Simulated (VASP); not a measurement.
A run of VASP 6.6.1:

The input INCAR:

```
  PREC = Accurate
  ENCUT = 500
  EDIFF = 1E-6
  ISMEAR = 0
  SIGMA = 0.01
  LREAL = False
  LASPH = True
  NELM = 120
  ALGO = Normal
  ISIF = 2
  LWAVE = False
  LCHARG = False
  GGA = PS
  NBANDS = 19
  GGA_COMPAT = False
```

The input KPOINTS:

```
Automatic mesh
0
Gamma
  4 4 2
```

The input POSCAR:

```
ZrSeS
1.0
    3.7500238300      0.0000000000      0.0000000000
   -1.8750119200      3.2476159000      0.0000000000
    0.0000000000      0.0000000000      6.2348208900
Zr Se S
1 1 1
Direct
    0.6666666667      0.3333333333      0.0125095500
    0.3333333333      0.6666666667      0.7533784300
    0.0000000000      0.0000000000      0.2341120300
```

Potentials or basis: VASP PAW PBE potentials, release 64 (Zr_sv, Se, S).

Launch:

```sh
$ cat potpaw_PBE.64/Zr_sv/POTCAR potpaw_PBE.64/Se/POTCAR potpaw_PBE.64/S/POTCAR > POTCAR
$ mpirun -np 1 vasp_std > vasp.out
```

Hardware: 1 thread of Intel(R) Xeon(R) Platinum 8375C CPU @ 2.90GHz (Ice Lake), on a shared host.

How long does it take, and how much memory?

It took 13 s on 1 thread of Intel(R) Xeon(R) Platinum 8375C CPU @ 2.90GHz (Ice Lake) (shared host), peak memory 0.19 GiB. Counts: scf iterations 13, k points 8.
